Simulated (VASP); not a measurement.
# AlCu3 (Pmmn) in VASP: a series of runs, part 2 of 2

VASP 6.6.1. Earlier steps stand in the parts before.

### Step 4. Single point, PBEsol

This run uses another cell than the first one, of 11.95 Å³/atom.

INCAR

```
SYSTEM = AlCu3
ALGO     = Fast           ! electronic algorithm
EDIFF    = 1E-6           ! SCF threshold, eV
ENCUT    = 520            ! plane-wave cutoff, eV
GGA      = PS             ! functional
ISIF     = 2              ! what is computed and relaxed
ISMEAR   = 0              ! smearing method
LASPH    = .True.         ! aspherical terms in the spheres
LCHARG   = .True.         ! write CHGCAR
LELF     = .True.         ! ELF
LREAL    = .False.        ! projectors in reciprocal space
LVHAR    = .True.       
LWAVE    = .False.        ! write WAVECAR
NBANDS   = 46             ! bands
NELM     = 100            ! most SCF steps
PREC     = Accurate       ! precision mode
SIGMA    = 0.15           ! smearing width, eV
```

KPOINTS

```
k-points
0
Gamma
  8 8 8
  0 0 0
```

POSCAR

```
AlCu3
1.0
    4.1756408400      0.0000000000      0.0000000000
    0.0000000000      5.1183211291      0.0000000000
    0.0000000000      0.0000000000      4.4727201974
Al Cu
2 6
Direct
    0.0000000000      0.0000000000      0.6642284137
    0.5000000000      0.5000000000      0.3357715863
    0.0000000000      0.5000000000      0.6680840736
    0.5000000000      0.0000000000      0.3319159264
    0.0000000000      0.2510188885      0.1639074248
    0.0000000000      0.7489811115      0.1639074248
    0.5000000000      0.2489811115      0.8360925752
    0.5000000000      0.7510188885      0.8360925752
```

Potentials or basis: VASP PAW PBE potentials, release 64 (Al, Cu).

Command:

```sh
cat potpaw_PBE.64/Al/POTCAR potpaw_PBE.64/Cu/POTCAR > POTCAR
mpirun -np 1 vasp_std > vasp.out
```

OUTCAR:

```text
SYSTEM = AlCu3
   EDIFF = 1E-6
   ENCUT = 520
   GGA = PS
   ISIF = 2
   ISMEAR = 0
   LASPH = .True.
   LREAL = .False.
   NELM = 100
   PREC = Accurate

 ion  position               nearest neighbor table
   1  0.000  0.000  0.664-   3 2.56   3 2.56   4 2.56   4 2.56   7 2.56   8 2.56   7 2.56   8 2.56
                             5 2.58   6 2.58   5 2.58   6 2.58
   2  0.500  0.500  0.336-   4 2.56   4 2.56   3 2.56   3 2.56   5 2.56   6 2.56   5 2.56   6 2.56
                             7 2.58   8 2.58   7 2.58   8 2.58
   3  0.000  0.500  0.668-   5 2.56   6 2.56   1 2.56   1 2.56   2 2.56   2 2.56   7 2.56   8 2.56
                             7 2.56   8 2.56   5 2.59   6 2.59
   4  0.500  0.000  0.332-   7 2.56   8 2.56   2 2.56   2 2.56   1 2.56   1 2.56   5 2.56   6 2.56
                             5 2.56   6 2.56   7 2.59   8 2.59
   5  0.000  0.251  0.164-   6 2.55   7 2.55   7 2.55   3 2.56   2 2.56   2 2.56   4 2.56   4 2.56
                             6 2.57   1 2.58   1 2.58   3 2.59
   6  0.000  0.749  0.164-   5 2.55   8 2.55   8 2.55   3 2.56   2 2.56   2 2.56   4 2.56   4 2.56
                             5 2.57   1 2.58   1 2.58   3 2.59
   7  0.500  0.249  0.836-   8 2.55   5 2.55   5 2.55   4 2.56   1 2.56   1 2.56   3 2.56   3 2.56
                             8 2.57   2 2.58   2 2.58   4 2.59
   8  0.500  0.751  0.836-   7 2.55   6 2.55   6 2.55   4 2.56   1 2.56   1 2.56   3 2.56   3 2.56
                             7 2.57   2 2.58   2 2.58   4 2.59

  LATTYP: Found a simple orthorhombic cell.
 ALAT       =     4.1756408400
 B/A-ratio  =     1.0711458118
 C/A-ratio  =     1.2257570335

  Lattice vectors:

 A1 = (  -4.1756408400,   0.0000000000,   0.0000000000)
 A2 = (   0.0000000000,   0.0000000000,   4.4727201974)
 A3 = (   0.0000000000,   5.1183211291,   0.0000000000)

Analysis of symmetry for initial positions (statically):
=====================================================================
 Subroutine PRICEL returns:
 Original cell was already a primitive cell.

 Routine SETGRP: Setting up the symmetry group for a
 simple orthorhombic supercell.

 Subroutine GETGRP returns: Found  8 space group operations
 (whereof  4 operations were pure point group operations)
 out of a pool of  8 trial point group operations.

The static configuration has the point symmetry C_2v.
 The point group associated with its full space group is D_2h.

Analysis of symmetry for dynamics (positions and initial velocities):
=====================================================================
 Subroutine PRICEL returns:
 Original cell was already a primitive cell.

 Routine SETGRP: Setting up the symmetry group for a
 simple orthorhombic supercell.

 Subroutine GETGRP returns: Found  8 space group operations
 (whereof  4 operations were pure point group operations)
 out of a pool of  8 trial point group operations.

The dynamic configuration has the point symmetry C_2v.
 The point group associated with its full space group is D_2h.

 Subroutine INISYM returns: Found  8 space group operations
 (whereof  4 operations are pure point group operations),
 and found     1 'primitive' translations

----------------------------------------------------------------------------------------

                                     Primitive cell

  volume of cell :      95.5922

  direct lattice vectors                    reciprocal lattice vectors
     4.175640840  0.000000000  0.000000000     0.239484199  0.000000000  0.000000000
     0.000000000  5.118321129  0.000000000     0.000000000  0.195376565  0.000000000
[... 83 lines left out ...]
   dimension x,y,z NGXF=    64 NGYF=   80 NGZF=   72
   ions per type =               2   6
   NGX,Y,Z   is equivalent  to a cutoff of  12.74, 12.99, 13.38 a.u.
   NGXF,Y,Z  is equivalent  to a cutoff of  25.48, 25.98, 26.76 a.u.
 SYSTEM =  AlCu3
   PREC   = accura    normal or accurate (medium, high low for compatibility)
   ISTART =      0    job   : 0-new  1-cont  2-samecut
   ICHARG =      2    charge: 1-file 2-atom 10-const
   ISPIN  =      1    spin polarized calculation?
   LNONCOLLINEAR =      F non collinear calculations
   LSORBIT =      F    spin-orbit coupling
   LASPH  =      T    aspherical Exc in radial PAW
   ENCUT  =  520.0 eV  38.22 Ry    6.18 a.u.   7.76  9.52  8.32*2*pi/ulx,y,z
   NELM   =    100;   NELMIN=  2; NELMDL= -5     # of ELM steps
   EDIFF  = 0.1E-05   stopping-criterion for ELM
   LREAL  =      F    real-space projection
   EDIFFG = 0.1E-04   stopping-criterion for IOM
   NSW    =      0    number of steps for IOM
   IBRION =     -1    ionic relax: 0-MD 1-quasi-New 2-CG
   NFREE  =      0    steps in history (QN), initial steepest desc. (CG)
   ISIF   =      2    stress and relaxation
   ISYM   =      2    0-nonsym 1-usesym 2-fastsym
   POTIM  = 0.5000    time-step for ionic-motion
   TEBEG  =    0.0;   TEEND  =   0.0 temperature during run
   PSTRESS=    0.0 pullay stress
   NELECT =      72.0000    total number of electrons
   NUPDOWN=      -1.0000    fix difference up-down
   EMIN   =  10.00;   EMAX   =-10.00  energy-range for DOS
   EFERMI =   0.00;   METHOD = LEGACY
   ISMEAR =     0;   SIGMA  =   0.15  broadening in eV -4-tet -1-fermi 0-gaus
   EFERMI_NEDOS =   21; number of points for ismear=-14 and -15
   IALGO  =     68    algorithm
   IMIX   =      4    mixing-type and parameters
     AMIX     =   0.40;   BMIX     =  1.00
     AMIX_MAG =   1.60;   BMIX_MAG =  1.00
  volume/ion in A,a.u.               =      11.95        80.64
  Fermi-wavevector in a.u.,A,eV,Ry     =   1.489515  2.814775 30.186631  2.218655
  Thomas-Fermi vector in A             =   2.602414
   LORBIT       =      0    0 simple, 1 ext, 2 COOP (PROOUT), +10 PAW based schemes
   GGA     = PS    functional components
   LHFCALC =     F    Hartree Fock is set to
   AEXX    =    0.0000 exact exchange contribution
   IVDW    =     0    specifies the selected vdW correction
   LEPSILON=     F    determine dielectric tensor
   LRPA    =     F    only Hartree local field effects (RPA)
 non-spin polarized calculation
 RMM-DIIS sequential band-by-band and
 Gauss-broadening in eV      SIGMA  =   0.15
  energy-cutoff  :      520.00
  volume of cell :       95.59
 maximum number of plane-waves:      2593
 NGX is ok and might be reduce to    32

 number of electron      71.9999979 magnetization

 Free energy of the ion-electron system (eV)
  ---------------------------------------------------
  ext. energy  EPLUGINS =         0.00000000
  ---------------------------------------------------
  free energy    TOTEN  =       -35.66168031 eV

  energy without entropy =      -35.63430919  energy(sigma->0) =      -35.64799475

 E-fermi :   8.6406     XC(G=0): -12.5143

 val. band max:        8.6331931711   @ k =   0.0000   0.3750   0.0000
 cond. band min:       8.6417253370   @ k =   0.2500   0.0000   0.3750
 fundamental gap:      0.0085321658
 Fermi energy:         8.6406072303

 k-point     1 :       0.0000    0.0000    0.0000
  band No.  band energies     occupation
      1      -2.0641      2.00000
      2       2.2686      2.00000
      3       2.7346      2.00000
      4       3.4245      2.00000
      5       3.6846      2.00000
      6       3.8213      2.00000
[... 1165 lines left out ...]
     45      15.7918      0.00000
     46      15.7934      0.00000

 [... further k-points ...]

------------------------ aborting loop because EDIFF is reached ----------------------------------------

  FORCE on cell =-STRESS in cart. coord.  units (eV):
  Direction    XX          YY          ZZ          XY          YZ          ZX
  --------------------------------------------------------------------------------------
  -------------------------------------------------------------------------------------
  Total        0.3076461      0.3151840      0.3210404      0.0000000      0.0000000      0.0000000
  in kB        5.1563174      5.2826559      5.3808132      0.0000000      0.0000000      0.0000000
  external PRESSURE =       5.2732622 kB  Pullay stress =       0.0000000 kB

 VOLUME and BASIS-vectors are now :
 -----------------------------------------------------------------------------
  energy-cutoff  :      520.00
  volume of cell :       95.59
      direct lattice vectors                 reciprocal lattice vectors
     4.175640840  0.000000000  0.000000000     0.239484199  0.000000000  0.000000000
     0.000000000  5.118321129  0.000000000     0.000000000  0.195376565  0.000000000
     0.000000000  0.000000000  4.472720197     0.000000000  0.000000000  0.223577589

 POSITION                                       TOTAL-FORCE (eV/Angst)
 -----------------------------------------------------------------------------------
      0.00000      0.00000      2.97091         0.000000      0.000000      0.003894
      2.08782      2.55916      1.50181         0.000000      0.000000     -0.003894
      0.00000      2.55916      2.98815         0.000000      0.000000     -0.001853
      2.08782      0.00000      1.48457         0.000000      0.000000      0.001853
      0.00000      1.28480      0.73311         0.000000     -0.001897     -0.003177
      0.00000      3.83353      0.73311         0.000000      0.001897     -0.003177
      2.08782      1.27437      3.73961        -0.000000      0.001897      0.003177
      2.08782      3.84396      3.73961        -0.000000     -0.001897      0.003177
 -----------------------------------------------------------------------------------
    total drift:                                0.000000      0.000000      0.000000

  FREE ENERGIE OF THE ION-ELECTRON SYSTEM (eV)
  ---------------------------------------------------
  free  energy   TOTEN  =       -35.6616803065 eV

  energy  without entropy=      -35.6343091950  energy(sigma->0) =      -35.64799475
```

It took 4.9 min on 1 thread of Intel Xeon 6975P-C (Granite Rapids), shared host; peak memory 0.48 GiB.

Results:

```
Free energy            : -35.6617 eV
Pressure               : 0.5 GPa
Largest force          : 0.004 eV/Å
Band gap on the k mesh : zero (bands 36 and 37 overlap by 4.11 eV)
```

Forces on the atoms (eV/Å):
```
Al   0.000  0.000  0.004
Al   0.000  0.000 -0.004
Cu   0.000  0.000 -0.002
Cu   0.000  0.000  0.002
Cu   0.000 -0.002 -0.003
Cu   0.000  0.002 -0.003
Cu   0.000  0.002  0.003
Cu   0.000 -0.002  0.003
```

Caveat: the PAW data sets were made with another functional, which shifts forces and pressure a little.

### Step 5. Overview

```csv
cell,smearing,further INCAR settings,gap on the mesh (eV),pressure (GPa)
"a = 4.067, b = 4.977, c = 4.354 Å, 8 atoms, atomic positions A",gaussian 0.1 eV,ALGO = Fast; EDIFF = 1e-06; NBANDS = 46,none,15.6
"a = 4.113, b = 5.037, c = 4.403 Å, 8 atoms, atomic positions B",gaussian 0.1 eV,ALGO = Fast; EDIFF = 1e-07; NBANDS = 46,none,8.6
"a = 4.176, b = 5.118, c = 4.473 Å, 8 atoms, atomic positions C",gaussian 0.15 eV,ALGO = Fast; EDIFF = 1e-06; NBANDS = 46,none,0.5
```

Alike in all rows: task single point; level PBEsol; potentials or basis VASP PAW PBE potentials, release 64 (Al, Cu); no spin polarisation; k mesh 8 × 8 × 8; cutoff (eV) 520.

Caveats: the PAW data sets were made with another functional, which shifts forces and pressure a little; the cell stands under pressure (at least some runs).

Total energies depend on the potentials used, so only differences within one code and one set of settings carry meaning.
